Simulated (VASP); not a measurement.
Wanted: the native input for a VASP 6.6.1 run.

```yaml
Task: single point
Functional: PBE
Potentials_or_basis: VASP PAW PBE potentials, release 64 (Rb_sv, Zr_sv, H)
Cutoff: 500 eV
k_mesh: 3 × 3 × 3
Occupations: gaussian, width 0.15 eV
Spin: no spin polarisation
Dipole_correction: no
Further_INCAR_settings: ALGO = Normal; EDIFF = 1e-06; NBANDS = 26
```

The structure of Rb2ZrH4 lies in POSCAR:

```
Rb2ZrH4
1.0
   -3.5233023370      3.5233023370      3.7206363226
    3.5233023370     -3.5233023370      3.7206363226
    3.5233023370      3.5233023370     -3.7206363226
Rb Zr H
2 1 4
Direct
    0.0000000000      0.5000000000      0.5000000000
    0.5000000000      0.0000000000      0.5000000000
    0.0000000000      0.0000000000      0.0000000000
    0.3124870609      0.3124870609      0.3195594660
    0.6875129391      0.0070724052      0.0000000000
    0.9929275948      0.9929275948      0.6804405340
    0.0070724052      0.6875129391      0.0000000000
```

The cell was generated, and may not be a known phase.

One way to write it, as run:

INCAR

```
ALGO = Normal
EDIFF = 1E-6
ENCUT = 500
GGA = PE
GGA_COMPAT = F
ISIF = 2
ISMEAR = 0
LASPH = T
LCHARG = T
LELF = T
LREAL = F
LVHAR = T
LWAVE = F
NBANDS = 26
NELM = 120
PREC = Accurate
SIGMA = 0.15
```

KPOINTS

```
k-points
0
Gamma
  3 3 3
```

Potentials or basis: VASP PAW PBE potentials, release 64 (Rb_sv, Zr_sv, H).

The run is started by

```sh
$ cat potpaw_PBE.64/Rb_sv/POTCAR potpaw_PBE.64/Zr_sv/POTCAR potpaw_PBE.64/H/POTCAR > POTCAR
$ mpirun -np 1 vasp_std > vasp.out
```

Results of the run:

- Pressure: 0.4 GPa
- Largest force: 0.047 eV/Å
- Band gap on the k mesh: zero (bands 17 and 18 overlap by 0.39 eV)

Caveat: the k points lie up to 0.41 Å⁻¹ apart.

It took 29 s on 1 thread of Intel Xeon 8481C, on a shared host, peak memory 0.33 GiB.
